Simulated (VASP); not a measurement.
Input of a VASP 6.6.1 run:

The input INCAR:

```
PREC = Accurate
ENCUT = 520
EDIFF = 1E-6
ISMEAR = 0
SIGMA = 0.15
LREAL = False
LASPH = True
NELM = 150
ALGO = Fast
ISIF = 2
LWAVE = False
LCHARG = False
ISPIN = 2
MAGMOM = 0 0.875 0.875 0.875
LORBIT = 11
NUPDOWN = 2.625
LMAXMIX = 4
GGA = PE
NBANDS = 28
```

The input KPOINTS:

```
Automatic mesh
0
Gamma
  14 14 14
```

Contents of POSCAR:

```
AlNi3
1.0
    0.0000000000      2.7779734381      2.7779734381
    2.7779734381      0.0000000000      2.7779734381
    2.7779734381      2.7779734381      0.0000000000
Al Ni
1 3
Direct
    0.5000000000      0.5000000000      0.5000000000
    0.2500000000      0.2500000000      0.2500000000
    0.0000000000      0.0000000000      0.0000000000
    0.7500000000      0.7500000000      0.7500000000
```

Potentials or basis: VASP PAW PBE potentials, release 64 (Al, Ni).

Run with:

```bash
$ cat potpaw_PBE.64/Al/POTCAR potpaw_PBE.64/Ni/POTCAR > POTCAR
$ mpirun -np 1 vasp_std > vasp.out
```

Task: Predict the pressure.

Result: 18.6 GPa.

Caveat: the cell stands under pressure; the total moment is fixed, so each spin has its own Fermi level and the state may be an excited one.

Run time: the PBE single point behind this (4 atoms in its input) needed 2.1 min (wall time) on one MPI rank of AMD EPYC 9R45 (Zen 5). The host was shared with other jobs.
